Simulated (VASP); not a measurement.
Set up this calculation in VASP 6.6.1, as the native input.

```yaml
Task: single point
Functional: LDA
Potentials_or_basis: VASP PAW LDA potentials, release 64 (Ti_sv, S)
Cutoff: 500 eV
k_mesh: 9 × 9 × 5
Occupations: fermi-dirac, width 0.05 eV
Spin: no spin polarisation
Dipole_correction: no
Further_INCAR_settings: ALGO = Normal; EDIFF = 1e-06; NBANDS = 19
```

The structure of TiS2 lies in POSCAR:

```
TiS2
1.0
    3.3658862390      0.0000000000      0.0000000000
   -1.6829431195      2.9149429893      0.0000000000
    0.0000000000      0.0000000000      5.6180311053
Ti S
1 2
Direct
    0.0000000000      0.0000000000      0.0000000000
    0.6666666667      0.3333333333      0.7500000000
    0.3333333333      0.6666666667      0.2500000000
```

This cell differs from its parent crystal: volume scaled by 0.96.

The input as run:

INCAR

```
SYSTEM = TiS2
ALGO = Normal
EDIFF = 1E-6
ENCUT = 500
GGA = CA
GGA_COMPAT = .False.
ISIF = 2
ISMEAR = -1
LASPH = .True.
LCHARG = .False.
LREAL = .False.
LWAVE = .False.
NBANDS = 19
NELM = 120
PREC = Accurate
SIGMA = 0.05
```

KPOINTS

```
k-points
0
Gamma
  9 9 5
  0 0 0
```

Potentials or basis: VASP PAW LDA potentials, release 64 (Ti_sv, S).

Launch:

```bash
$ cat potpaw_LDA.64/Ti_sv/POTCAR potpaw_LDA.64/S/POTCAR > POTCAR
$ mpirun -np 1 vasp_std > vasp.out
```

It gave:

```
Pressure               : -2.4 GPa
Largest force          : 0.042 eV/Å
Band gap on the k mesh : zero (band 12 reaches 5.86 eV, above the bottom of band 13 at 5.59 eV)
```

Run time: 49 s on 1 thread of Intel Xeon 6975P-C, with other jobs on the host, peak memory 0.18 GiB.
